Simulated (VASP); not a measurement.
A run of VASP 6.6.1 is set up as follows.

File INCAR:

```
SYSTEM = BH3W8C8
  ALGO = Normal
  EDIFF = 1E-6
  ENCUT = 520
  GGA = PS
  ISIF = 2
  ISMEAR = -1
  LASPH = .TRUE.
  LCHARG = .FALSE.
  LREAL = Auto
  LWAVE = .FALSE.
  NBANDS = 91
  NELM = 60
  PREC = Accurate
  SIGMA = 0.15
```

Contents of KPOINTS:

```
k-points
0
G
  3 3 1
  0 0 0
```

Contents of POSCAR:

```
BH3W8C8
1.0
    5.7257000000      0.0000000000      0.0000000000
   -2.8628500000      4.9586020000      0.0000000000
    0.0000000000      0.0000000000     17.2151200000
W C B H
8 8 1 3
Direct
    0.0000000000      0.0000000000      0.0580884711
    0.0075271170      0.0208526516      0.2190225802
    0.0000042654      0.4999997983      0.0580884711
   -0.0239131953      0.4736818966      0.2171347048
    0.4999912674      0.0000000000      0.0580884711
    0.4969566814      0.0008470129      0.2270562157
    0.4999955329      0.4999997983      0.0580884711
    0.5146724733      0.5114344729      0.2258073136
    0.3489343570      0.1875730297      0.1354913588
    0.2774867197      0.1461500641      0.2953334046
    0.3331628387      0.6564753533      0.1342017947
    0.3318426012      0.6666193415      0.3096464039
    0.7998888284      0.1272939429      0.1350615041
    0.8139825877      0.2001572217      0.3170991547
    0.8243920229      0.6565560212      0.1344573840
    0.8215644392      0.5941392352      0.2998178346
    0.1361893307      0.7183677980      0.3099600816
   -0.0594560237      0.3084942086      0.3595269740
    0.4343125716      0.5780056556      0.3451733128
    0.2931728168      1.2349650163      0.3479615594
```

Potentials or basis: VASP PAW PBE potentials, release 64 (W_sv, C, B, H).

Run with:

```bash
$ cat potpaw_PBE.64/W_sv/POTCAR potpaw_PBE.64/C/POTCAR potpaw_PBE.64/B/POTCAR potpaw_PBE.64/H/POTCAR > POTCAR
$ mpirun -np 1 vasp_std > vasp.out
```

(1) Predict the largest force.

(2) Estimate the band gap on the k mesh.

## Answers

(1) 11.238 eV/Å.

(2) zero (bands 75 and 76 overlap by 0.67 eV).

Caveat: the k points lie up to 0.42 Å⁻¹ apart, too coarse for converged energies and pressures of a metal; there is no dipole correction, which matters where the two faces differ; the PAW data sets were made with another functional, which shifts forces and pressure a little; spin-orbit coupling is left out, which moves the levels of the heavy elements.

Run time: the PBEsol single point behind this (20 atoms in its input) needed 35 min of wall time on one MPI rank of Intel Xeon 8259CL. The host was shared with other jobs, which can slow a run.
